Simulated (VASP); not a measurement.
# Zn4HO4 (a cell with a defect) in VASP: a series of runs, part 2 of 3

VASP 6.6.1. Earlier steps stand in the parts before.

**3. Single point, PBE**

Input file INCAR:

```
SYSTEM = Zn4HO4
ALGO = Normal
EDIFF = 1E-6
ENCUT = 520
GGA = PE
GGA_COMPAT = .FALSE.
ISIF = 2
ISMEAR = -1
LASPH = .TRUE.
LCHARG = .FALSE.
LREAL = .FALSE.
LWAVE = .FALSE.
NBANDS = 46
NELM = 120
PREC = Accurate
SIGMA = 0.1
```

Input file KPOINTS:

```
k-points
0
G
  4 2 2
  0 0 0
```

Input file POSCAR:

```
Zn4HO4
1.0
    3.2493080000      0.0000000000      0.0000000000
   -3.2493080000      5.6279660000      0.0000000000
    0.0000000000      0.0000000000      5.2057090000
Zn O H
4 4 1
Direct
    0.3333333926      0.3333333926      0.4999999040
    0.6666666074      0.1666666074      0.0000000000
    0.3333333926      0.8333333926      0.4999999040
    0.6666666074      0.6666666074      0.0000000000
    0.6666666074      0.1666666074      0.3790100445
    0.3333333926      0.3333333926      0.8790099485
    0.6666666074      0.6666666074      0.3790100445
    0.3333333926      0.8333333926      0.8790099485
   -0.0193476649     -0.0193476649     -0.0047647688
```

Potentials or basis: VASP PAW PBE potentials, release 64 (Zn, O, H).

On the command line:

```console
$ cat potpaw_PBE.64/Zn/POTCAR potpaw_PBE.64/O/POTCAR potpaw_PBE.64/H/POTCAR > POTCAR
$ mpirun -np 1 vasp_std > vasp.out
```

OUTCAR:

```text
SYSTEM = Zn4HO4
   EDIFF = 1E-6
   ENCUT = 520
   GGA = PE
   ISIF = 2
   ISMEAR = -1
   LASPH = .TRUE.
   LREAL = .FALSE.
   NELM = 120
   PREC = Accurate

 ion  position               nearest neighbor table
   1  0.333  0.333  0.500-   6 1.97   7 1.98   5 1.98   5 1.98
   2  0.667  0.167  0.000-   9 1.93   9 1.93   5 1.97   8 1.98   6 1.98   6 1.98
   3  0.333  0.833  0.500-   8 1.97   5 1.98   7 1.98   7 1.98
   4  0.667  0.667  0.000-   9 1.77   7 1.97   6 1.98   8 1.98   8 1.98
   5  0.667  0.167  0.379-   2 1.97   3 1.98   1 1.98   1 1.98
   6  0.333  0.333  0.879-   1 1.97   4 1.98   2 1.98   2 1.98
   7  0.667  0.667  0.379-   4 1.97   1 1.98   3 1.98   3 1.98
   8  0.333  0.833  0.879-   3 1.97   2 1.98   4 1.98   4 1.98
   9  0.981  0.981  0.995-   4 1.77   2 1.93   2 1.93

  LATTYP: Found a simple orthorhombic cell.
 ALAT       =     3.2493080000
 B/A-ratio  =     1.6020977390
 C/A-ratio  =     1.7320506397

  Lattice vectors:

 A1 = (  -3.2493080000,   0.0000000000,   0.0000000000)
 A2 = (   0.0000000000,   0.0000000000,   5.2057090000)
 A3 = (   0.0000000000,   5.6279660000,   0.0000000000)

Analysis of symmetry for initial positions (statically):
=====================================================================
 Subroutine PRICEL returns:
 Original cell was already a primitive cell.

 Routine SETGRP: Setting up the symmetry group for a
 simple orthorhombic supercell.

 Subroutine GETGRP returns: Found  2 space group operations
 (whereof  2 operations were pure point group operations)
 out of a pool of  8 trial point group operations.

The static configuration has the point symmetry C_1h.

Analysis of symmetry for dynamics (positions and initial velocities):
=====================================================================
 Subroutine PRICEL returns:
 Original cell was already a primitive cell.

 Routine SETGRP: Setting up the symmetry group for a
 simple orthorhombic supercell.

 Subroutine GETGRP returns: Found  2 space group operations
 (whereof  2 operations were pure point group operations)
 out of a pool of  8 trial point group operations.

The dynamic configuration has the point symmetry C_1h.

 Subroutine INISYM returns: Found  2 space group operations
 (whereof  2 operations are pure point group operations),
 and found     1 'primitive' translations

----------------------------------------------------------------------------------------

                                     Primitive cell

  volume of cell :      95.1968

  direct lattice vectors                    reciprocal lattice vectors
     3.249308000  0.000000000  0.000000000     0.307757836  0.177684087  0.000000000
    -3.249308000  5.627966000  0.000000000     0.000000000  0.177684087  0.000000000
     0.000000000  0.000000000  5.205709000     0.000000000  0.000000000  0.192096792

  length of vectors
     3.249308000  6.498615528  5.205709000     0.355368148  0.177684087  0.192096792

  position of ions in fractional coordinates (direct lattice)
     0.333333393  0.333333393  0.499999904
     0.666666607  0.166666607  0.000000000
[... 49 lines left out ...]
  0.250000  0.000000  0.000000      4.000000
  0.500000  0.000000  0.000000      1.000000
  0.000000  0.500000  0.000000      1.000000
  0.500000  0.500000  0.000000      1.000000
  0.000000  0.000000  0.500000      1.000000
  0.250000  0.000000  0.500000      4.000000
  0.500000  0.000000  0.500000      1.000000
  0.000000  0.500000  0.500000      1.000000
  0.500000  0.500000  0.500000      1.000000
   k-points           NKPTS =     10   k-points in BZ     NKDIM =     10   number of bands    NBANDS=     46
   number of dos      NEDOS =    301   number of ions     NIONS =      9
   total plane-waves  NPLWV =  46080
   dimension x,y,z NGX =    24 NGY =   48 NGZ =   40
   dimension x,y,z NGXF=    48 NGYF=   96 NGZF=   80
   ions per type =               4   4   1
   NGX,Y,Z   is equivalent  to a cutoff of  12.28, 12.28, 12.77 a.u.
   NGXF,Y,Z  is equivalent  to a cutoff of  24.56, 24.56, 25.55 a.u.
 SYSTEM =  Zn4HO4
   PREC   = accura    normal or accurate (medium, high low for compatibility)
   ISTART =      0    job   : 0-new  1-cont  2-samecut
   ICHARG =      2    charge: 1-file 2-atom 10-const
   ISPIN  =      1    spin polarized calculation?
   LNONCOLLINEAR =      F non collinear calculations
   LSORBIT =      F    spin-orbit coupling
   LASPH  =      T    aspherical Exc in radial PAW
   ENCUT  =  520.0 eV  38.22 Ry    6.18 a.u.   6.04 12.08  9.68*2*pi/ulx,y,z
   NELM   =    120;   NELMIN=  2; NELMDL= -5     # of ELM steps
   EDIFF  = 0.1E-05   stopping-criterion for ELM
   LREAL  =      F    real-space projection
   EDIFFG = 0.1E-04   stopping-criterion for IOM
   NSW    =      0    number of steps for IOM
   IBRION =     -1    ionic relax: 0-MD 1-quasi-New 2-CG
   NFREE  =      0    steps in history (QN), initial steepest desc. (CG)
   ISIF   =      2    stress and relaxation
   ISYM   =      2    0-nonsym 1-usesym 2-fastsym
   POTIM  = 0.5000    time-step for ionic-motion
   TEBEG  =    0.0;   TEEND  =   0.0 temperature during run
   PSTRESS=    0.0 pullay stress
   NELECT =      73.0000    total number of electrons
   NUPDOWN=      -1.0000    fix difference up-down
   EMIN   =  10.00;   EMAX   =-10.00  energy-range for DOS
   EFERMI =   0.00;   METHOD = LEGACY
   ISMEAR =    -1;   SIGMA  =   0.10  broadening in eV -4-tet -1-fermi 0-gaus
   EFERMI_NEDOS =   21; number of points for ismear=-14 and -15
   IALGO  =     38    algorithm
   IMIX   =      4    mixing-type and parameters
     AMIX     =   0.40;   BMIX     =  1.00
     AMIX_MAG =   1.60;   BMIX_MAG =  1.00
  volume/ion in A,a.u.               =      10.58        71.38
  Fermi-wavevector in a.u.,A,eV,Ry     =   1.498448  2.831656 30.549797  2.245347
  Thomas-Fermi vector in A             =   2.610206
   LORBIT       =      0    0 simple, 1 ext, 2 COOP (PROOUT), +10 PAW based schemes
   GGA     = PE    functional components
   LHFCALC =     F    Hartree Fock is set to
   AEXX    =    0.0000 exact exchange contribution
   IVDW    =     0    specifies the selected vdW correction
   LEPSILON=     F    determine dielectric tensor
   LRPA    =     F    only Hartree local field effects (RPA)
 non-spin polarized calculation
  energy-cutoff  :      520.00
  volume of cell :       95.20
 maximum number of plane-waves:      2600
   NGX = 13   NGY = 25   NGZ = 19

 number of electron      73.0000033 magnetization

 Free energy of the ion-electron system (eV)
  ---------------------------------------------------
  ext. energy  EPLUGINS =         0.00000000
  ---------------------------------------------------
  free energy    TOTEN  =       -36.36759392 eV

  energy without entropy =      -36.29925551  energy(sigma->0) =      -36.33342471

 E-fermi :   2.8629     XC(G=0): -11.1169

 val. band max:        2.8387815025   @ k =   0.5000   0.0000   0.5000
 cond. band min:       3.0002355110   @ k =   0.2500   0.0000   0.5000
 fundamental gap:      0.1614540085
 Fermi energy:         2.8629462555

 k-point     1 :       0.0000    0.0000    0.0000
  band No.  band energies     occupation
      1     -16.9236      2.00000
      2     -16.2237      2.00000
      3     -16.0089      2.00000
      4     -15.7630      2.00000
      5      -5.4505      2.00000
      6      -4.6807      2.00000
[... 479 lines left out ...]
     45      10.5155      0.00000
     46      11.0690      0.00000

------------------------ aborting loop because EDIFF is reached ----------------------------------------

  FORCE on cell =-STRESS in cart. coord.  units (eV):
  Direction    XX          YY          ZZ          XY          YZ          ZX
  --------------------------------------------------------------------------------------
  -------------------------------------------------------------------------------------
  Total        7.1117293      6.3289068      6.5071842      0.0000000     -0.1629560      0.0000000
  in kB      119.6915708    106.5165392    109.5169770      0.0000000     -2.7425754      0.0000000
  external PRESSURE =     111.9083624 kB  Pullay stress =       0.0000000 kB

 VOLUME and BASIS-vectors are now :
 -----------------------------------------------------------------------------
  energy-cutoff  :      520.00
  volume of cell :       95.20
      direct lattice vectors                 reciprocal lattice vectors
     3.249308000  0.000000000  0.000000000     0.307757836  0.177684087  0.000000000
    -3.249308000  5.627966000  0.000000000     0.000000000  0.177684087  0.000000000
     0.000000000  0.000000000  5.205709000     0.000000000  0.000000000  0.192096792

 POSITION                                       TOTAL-FORCE (eV/Angst)
 -----------------------------------------------------------------------------------
      0.00000      1.87599      2.60285        -0.000000     -0.025077     -0.203490
      1.62465      0.93799      0.00000         0.000000      0.251462      0.206739
     -1.62465      4.68997      2.60285         0.000000      0.033832     -0.260394
      0.00000      3.75198      0.00000        -0.000000     -0.367715      0.149470
      1.62465      0.93799      1.97302        -0.000000      0.121664      0.348192
      0.00000      1.87599      4.57587        -0.000000      0.807925     -0.015186
      0.00000      3.75198      1.97302         0.000000     -0.208901      0.224686
     -1.62465      4.68997      4.57587        -0.000000     -0.678534     -0.706985
      0.00000      5.51908      5.18091        -0.000000      0.065345      0.256968
 -----------------------------------------------------------------------------------
    total drift:                               -0.000001      0.000059     -0.000664

  FREE ENERGIE OF THE ION-ELECTRON SYSTEM (eV)
  ---------------------------------------------------
  free  energy   TOTEN  =       -36.3675939172 eV

  energy  without entropy=      -36.2992555065  energy(sigma->0) =      -36.33342471
```

It took 60 s on 1 thread of Intel Xeon (Emerald Rapids), shared host; peak memory 0.21 GiB.

Results:

```yaml
Free_energy: -36.3676 eV
Pressure: 11.2 GPa
Largest_force: 0.980 eV/Å
Band_gap_on_the_k_mesh: zero (an odd number of electrons rules out a gap without spin polarisation)
```

Forces on the atoms (eV/Å):
```
Zn   0.000 -0.025 -0.203
Zn   0.000  0.251  0.207
Zn   0.000  0.034 -0.260
Zn   0.000 -0.368  0.149
O    0.000  0.122  0.348
O    0.000  0.808 -0.015
O    0.000 -0.209  0.225
O    0.000 -0.679 -0.707
H    0.000  0.065  0.257
```

Stress tensor (GPa, compression positive):
```
11.97  0.00  0.00
 0.00 10.65 -0.27
 0.00 -0.27 10.95
```

Levels at points of the mesh, in eV from the Fermi level:
| k point | band 35 | band 36 | band 37 | band 38 | band 39 | band 40 |
| --- | --- | --- | --- | --- | --- | --- |
| (0.00, 0.00, 0.00) | -1.63 | -1.55 | -1.54 | 1.45 | 3.94 | 4.31 |
| (0.50, 0.00, 0.00) | -2.41 | -2.40 | 0.33 | 4.08 | 4.15 | 5.29 |
| (0.00, 0.50, 0.00) | -2.01 | -1.90 | -0.84 | 1.66 | 3.40 | 5.42 |
| (0.50, 0.50, 0.00) | -2.79 | -2.77 | 0.91 | 4.23 | 4.69 | 6.14 |
| (0.00, 0.00, 0.50) | -1.79 | -1.79 | -0.90 | 1.92 | 3.01 | 4.09 |
| (0.50, 0.00, 0.50) | -2.91 | -2.85 | -0.02 | 3.98 | 4.04 | 4.19 |
| (0.00, 0.50, 0.50) | -2.36 | -2.31 | -0.62 | 3.12 | 3.20 | 3.28 |
| (0.50, 0.50, 0.50) | -2.82 | -2.76 | 0.91 | 4.76 | 4.82 | 4.96 |

Caveat: the k points lie up to 0.60 Å⁻¹ apart, too coarse for converged energies and pressures of a metal; an odd number of electrons without spin polarisation forces a metal; a magnetic or distorted state may lie lower.

[end of part 2 of 3]

The gap in the log of VASP goes by the Fermi energy; the results here count the filled bands.